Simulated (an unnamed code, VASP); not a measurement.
## AlInH4: VASP beside the unnamed code

```
Al In H
1.0
     0.00000    3.41279    3.41279
     3.41279    0.00000    3.41279
     3.41279    3.41279    0.00000
Al In H
1 1 4
Direct
  0.50000 0.50000 0.50000
  0.75000 0.75000 0.75000
  0.32372 0.32372 0.32372
  0.32372 0.32372 0.02885
  0.32372 0.02885 0.32372
  0.02885 0.32372 0.32372
```

Alike in both runs: task relaxation of cell and atoms; functional PBE; k mesh 4 × 4 × 4; occupations gaussian, width 0.1 eV; no spin polarisation.

|  | VASP | unnamed code |
| --- | --- | --- |
| version | VASP 6.6.1 | unnamed code |
| potentials or method | VASP PAW PBE potentials, release 64 (Al, In_d, H_h), cutoff 1230 eV | scalar-relativistic, plane waves, PAW |
| valence electrons in the cell | 20 | 20 |

```csv
,VASP,unnamed code,unnamed code less VASP
"gap on the k mesh at the Fermi level, each at its own relaxed structure (eV)",3.15,3.12,-0.035
relaxed volume (Å³/atom),18.00,17.45,-0.545
relaxed length of the cell vector where the two differ most in proportion (Å),5.345,5.290,-0.0545
```

Noted on VASP's run: the volume moved by over 15 %.

Time and hardware:

- unnamed code: 6.2 s of wall time on 1 thread of an Intel Xeon 6975P-C (Granite Rapids), started by `dft run input.yaml --threads 1 --pin off --max-ram 2048MiB --backend cpu --events-out ev --progress --plain --runs-dir out`.

Each run was timed once on a host shared with other jobs, which can slow it. The unnamed code's time covers its whole relaxation, of 8 steps. The unnamed code was a development build.
